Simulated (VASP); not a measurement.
# Al2Cu (I4/mcm) in VASP: relaxation of cell and atoms with r2SCAN

Aim: the relaxation of cell and atoms of Al2Cu with r2SCAN.

All numbers are computed with VASP 6.6.1; they aren't measurements. Logs are shortened: lines on timing, memory, paths and dates and some standing lists are left out, and cuts for length are marked.

## (1) The cell of the first run

It takes space group I4/mcm (No. 140, tetragonal). The conventional cell has a = 5.992 Å, b = 5.992 Å, c = 4.813 Å, α = 90.00°, β = 90.00°, γ = 90.00°. Within 3.4 Å of Al (site symmetry m2m) lie 4 Cu at 2.55 Å and 11 Al at 2.70 to 3.19 Å. Cu (site symmetry 422) has 2 Cu at 2.41 Å and 8 Al at 2.55 Å within 3.2 Å.

## (2) Relaxation of cell and atoms, r2SCAN

The input, POSCAR:

```
Al2Cu
1.0
   -2.9960221989      2.9960221989      2.4066749586
    2.9960221989     -2.9960221989      2.4066749586
    2.9960221989      2.9960221989     -2.4066749586
Al Cu
4 2
Direct
    0.3406112367      0.1593887633      0.5000000000
    0.1593887633      0.6593887633      0.8187775267
    0.8406112367      0.3406112367      0.1812224733
    0.6593887633      0.8406112367      0.5000000000
    0.7500000000      0.7500000000      0.0000000000
    0.2500000000      0.2500000000      0.0000000000
```

The input, INCAR.step1:

```
SYSTEM = Al2Cu
PREC = Accurate
ENCUT = 600
ISMEAR = -1
SIGMA = 0.15
LREAL = .False.
LASPH = .True.
NELM = 100
GGA = PE
ALGO = Normal
EDIFF = 1E-4
LWAVE = .True.
LCHARG = .False.
KPAR = 4
```

The input, INCAR.step2:

```
SYSTEM = Al2Cu
PREC = Accurate
ENCUT = 600
EDIFF = 1E-7
ISMEAR = -1
SIGMA = 0.15
LREAL = .False.
LASPH = .True.
NELM = 100
ALGO = Normal
ISIF = 3
LWAVE = .False.
LCHARG = .False.
METAGGA = R2SCAN
LMIXTAU = .True.
IBRION = 2
NSW = 80
EDIFFG = -0.001
ISTART = 1
KPAR = 4
```

The input, KPOINTS:

```
Automatic mesh
0
Gamma
  10 10 10
  0 0 0
```

Potentials or basis: VASP PAW PBE potentials, release 64 (Al, Cu).

The run is started by

```console
$ cat potpaw_PBE.64/Al/POTCAR potpaw_PBE.64/Cu/POTCAR > POTCAR
$ cp INCAR.step1 INCAR
$ mpirun -np 4 vasp_std > vasp.out
$ cp INCAR.step2 INCAR
$ mpirun -np 4 vasp_std > vasp.out
```

OUTCAR:

```text
SYSTEM = Al2Cu
   PREC = Accurate
   ENCUT = 600
   EDIFF = 1E-7
   ISMEAR = -1
   LREAL = .False.
   LASPH = .True.
   NELM = 100
   ISIF = 3
   METAGGA = R2SCAN
   IBRION = 2
   NSW = 80
   EDIFFG = -0.001
   ISTART = 1

 ion  position               nearest neighbor table
   1  0.341  0.159  0.500-   6 2.55   6 2.55   5 2.55   5 2.55   4 2.70   4 2.85   4 2.85   2 3.07
                             3 3.07   2 3.07   3 3.07   2 3.19   3 3.19   3 3.19   2 3.19
   2  0.159  0.659  0.819-   5 2.55   6 2.55   5 2.55   6 2.55   3 2.70   3 2.85   3 2.85   1 3.07
                             4 3.07   4 3.07   1 3.07   1 3.19   4 3.19   1 3.19   4 3.19
   3  0.841  0.341  0.181-   5 2.55   6 2.55   5 2.55   6 2.55   2 2.70   2 2.85   2 2.85   1 3.07
                             4 3.07   4 3.07   1 3.07   1 3.19   4 3.19   4 3.19   1 3.19
   4  0.659  0.841  0.500-   5 2.55   5 2.55   6 2.55   6 2.55   1 2.70   1 2.85   1 2.85   2 3.07
                             3 3.07   2 3.07   3 3.07   2 3.19   3 3.19   2 3.19   3 3.19
   5  0.750  0.750  0.000-   6 2.41   6 2.41   2 2.55   3 2.55   2 2.55   3 2.55   4 2.55   4 2.55
                             1 2.55   1 2.55
   6  0.250  0.250  0.000-   5 2.41   5 2.41   2 2.55   3 2.55   2 2.55   3 2.55   1 2.55   1 2.55
                             4 2.55   4 2.55

  LATTYP: Found a body centered tetragonal cell.
 ALAT       =     5.9920443978
 C/A-ratio  =     0.8032900956

  Lattice vectors:

 A1 = (  -2.9960221989,   2.9960221989,   2.4066749586)
 A2 = (   2.9960221989,  -2.9960221989,   2.4066749586)
 A3 = (   2.9960221989,   2.9960221989,  -2.4066749586)

Analysis of symmetry for initial positions (statically):
=====================================================================
 Subroutine PRICEL returns:
 Original cell was already a primitive cell.

 Routine SETGRP: Setting up the symmetry group for a
 body centered tetragonal supercell.

 Subroutine GETGRP returns: Found 16 space group operations
 (whereof  8 operations were pure point group operations)
 out of a pool of 16 trial point group operations.

The static configuration has the point symmetry C_4h.
 The point group associated with its full space group is D_4h.

Analysis of symmetry for dynamics (positions and initial velocities):
=====================================================================
 Subroutine PRICEL returns:
 Original cell was already a primitive cell.

 Routine SETGRP: Setting up the symmetry group for a
[... 136 lines left out ...]
  volume/ion in A,a.u.               =      14.40        97.19
  Fermi-wavevector in a.u.,A,eV,Ry     =   1.199624  2.266961 19.580128  1.439099
  Thomas-Fermi vector in A             =   2.335482
   LORBIT       =      0    0 simple, 1 ext, 2 COOP (PROOUT), +10 PAW based schemes
   METAGGA = R2SCAN    functional components
   LHFCALC =     F    Hartree Fock is set to
   AEXX    =    0.0000 exact exchange contribution
   IVDW    =     0    specifies the selected vdW correction
   LEPSILON=     F    determine dielectric tensor
   LRPA    =     F    only Hartree local field effects (RPA)
 conjugate gradient relaxation of ions
 non-spin polarized calculation
  energy-cutoff  :      600.00
  volume of cell :       86.41
 maximum number of plane-waves:      2909
   NGX = 19   NGY = 19   NGZ = 19

--------------------------------------- Ionic step        1  -------------------------------------------

 number of electron      34.0000002 magnetization

 Free energy of the ion-electron system (eV)
  ---------------------------------------------------
  ext. energy  EPLUGINS =         0.00000000
  ---------------------------------------------------
  free energy    TOTEN  =       -49.61430361 eV

  energy without entropy =      -49.48159826  energy(sigma->0) =      -49.54795094

------------------------ aborting loop because EDIFF is reached ----------------------------------------

  FORCE on cell =-STRESS in cart. coord.  units (eV):
  Direction    XX          YY          ZZ          XY          YZ          ZX
  --------------------------------------------------------------------------------------
  -------------------------------------------------------------------------------------
  Total       -0.0172853     -0.0172853     -0.0781870      0.0000000     -0.0000000      0.0000000
  in kB       -0.3204935     -0.3204935     -1.4496988      0.0000000     -0.0000000      0.0000000
  external PRESSURE =      -0.6968952 kB  Pullay stress =       0.0000000 kB
[... 101 lines left out ...]
  FREE ENERGIE OF THE ION-ELECTRON SYSTEM (eV)
  ---------------------------------------------------
  free  energy   TOTEN  =       -49.6143316030 eV

  energy  without entropy=      -49.4816786648  energy(sigma->0) =      -49.54800513

[... ionic steps 4 to 7 ...]

--------------------------------------- Ionic step        8  -------------------------------------------

 number of electron      34.0000003 magnetization

------------------------ aborting loop because EDIFF is reached ----------------------------------------
[... 75 lines left out ...]
--------------------------------------- Ionic step       10  -------------------------------------------

 number of electron      34.0000003 magnetization

 Free energy of the ion-electron system (eV)
  ---------------------------------------------------
  ext. energy  EPLUGINS =         0.00000000
  ---------------------------------------------------
  free energy    TOTEN  =       -49.61433458 eV

  energy without entropy =      -49.48165996  energy(sigma->0) =      -49.54799727

 E-fermi :   8.3356     XC(G=0): -11.8689

 val. band max:        8.3319069263   @ k =  -0.4000   0.1000   0.0000
 cond. band min:       8.3377413961   @ k =  -0.2000   0.4000   0.1000
 fundamental gap:      0.0058344698
 Fermi energy:         8.3355546246

 k-point     1 :       0.0000    0.0000    0.0000
  band No.  band energies     occupation
      1      -3.3442      2.00000
      2       2.5932      2.00000
      3       2.8093      2.00000
      4       2.8093      2.00000
      5       2.8627      2.00000
      6       3.7947      2.00000
[... 565 lines left out ...]
     20      11.1578      0.00000
     21      11.8326      0.00000

 [... further k-points ...]

------------------------ aborting loop because EDIFF is reached ----------------------------------------

  FORCE on cell =-STRESS in cart. coord.  units (eV):
  Direction    XX          YY          ZZ          XY          YZ          ZX
  --------------------------------------------------------------------------------------
  -------------------------------------------------------------------------------------
  Total       -0.0009438     -0.0009438     -0.0023462      0.0000000     -0.0000000      0.0000000
  in kB       -0.0175095     -0.0175095     -0.0435291      0.0000000     -0.0000000      0.0000000
  external PRESSURE =      -0.0261827 kB  Pullay stress =       0.0000000 kB
[... 21 lines left out ...]
  FREE ENERGIE OF THE ION-ELECTRON SYSTEM (eV)
  ---------------------------------------------------
  free  energy   TOTEN  =       -49.6143345757 eV

  energy  without entropy=      -49.4816599585  energy(sigma->0) =      -49.54799727

 reached required accuracy - stopping structural energy minimisation
```

OUTCAR.step1:

```text
SYSTEM = Al2Cu
   PREC = Accurate
   ENCUT = 600
   ISMEAR = -1
   LREAL = .False.
   LASPH = .True.
[... 820 lines left out ...]
      2.04096      0.95506      2.40667         0.063944     -0.063944      0.000000
      0.00000      0.00000      3.61001         0.000000      0.000000      0.000000
      0.00000      0.00000      1.20334        -0.000000      0.000000      0.000000
 -----------------------------------------------------------------------------------
    total drift:                               -0.000000     -0.000000      0.000000

  FREE ENERGIE OF THE ION-ELECTRON SYSTEM (eV)
  ---------------------------------------------------
  free  energy   TOTEN  =       -23.4141859880 eV

  energy  without entropy=      -23.2727878599  energy(sigma->0) =      -23.34348692
```

It took 31 min on 4 MPI ranks of Oxide Virtual Turin-like, shared host; peak memory 0.39 GiB.

What came out:

```yaml
Free_energy: -49.6143 eV
Relaxed_volume: 14.39 Å³/atom
Relaxed_cell: a = 4.872 Å, b = 4.872 Å, c = 4.872 Å, α = 104.10°, β = 104.10°, γ = 120.84°
Space_group_after_relaxing_to_0.1_Å: I4/mcm (No. 140)
Energy_gained_by_relaxing: 0.0 meV/atom
Ionic_steps: 10
Pressure_after_relaxing: 0.0 GPa
Band_gap_on_the_k_mesh: zero (bands 17 and 18 overlap by 4.76 eV)
```

Final structure:
```
CELL_PARAMETERS angstrom
-2.99616 2.99616 2.40496
2.99616 -2.99616 2.40496
2.99616 2.99616 -2.40496
ATOMIC_POSITIONS crystal
Al 0.34062 0.15938 0.50000
Al 0.15938 0.65938 0.81876
Al 0.84062 0.34062 0.18124
Al 0.65938 0.84062 0.50000
Cu 0.75000 0.75000 0.00000
Cu 0.25000 0.25000 0.00000
```

Levels at points of the mesh, in eV from the Fermi level:
| k point | band 13 | band 14 | band 15 | band 16 | band 17 | band 18 | band 19 | band 20 | band 21 |
| --- | --- | --- | --- | --- | --- | --- | --- | --- | --- |
| (0.00, 0.00, 0.00) | -3.28 | -2.15 | -1.56 | -1.42 | -1.42 | -1.00 | -0.06 | 0.00 | 1.72 |
| (0.50, 0.00, 0.00) | -3.35 | -3.35 | -2.81 | -2.81 | 0.20 | 0.20 | 4.33 | 4.33 | 4.57 |
| (0.50, 0.50, 0.00) | -3.17 | -3.05 | -1.72 | -1.50 | -0.81 | -0.76 | 0.82 | 1.37 | 4.88 |
| (0.50, 0.50, 0.50) | -3.61 | -3.47 | -3.47 | -1.99 | 2.80 | 3.06 | 3.06 | 3.50 | 4.73 |

Caveat: the PAW data sets were made with another functional, which shifts forces and pressure a little.
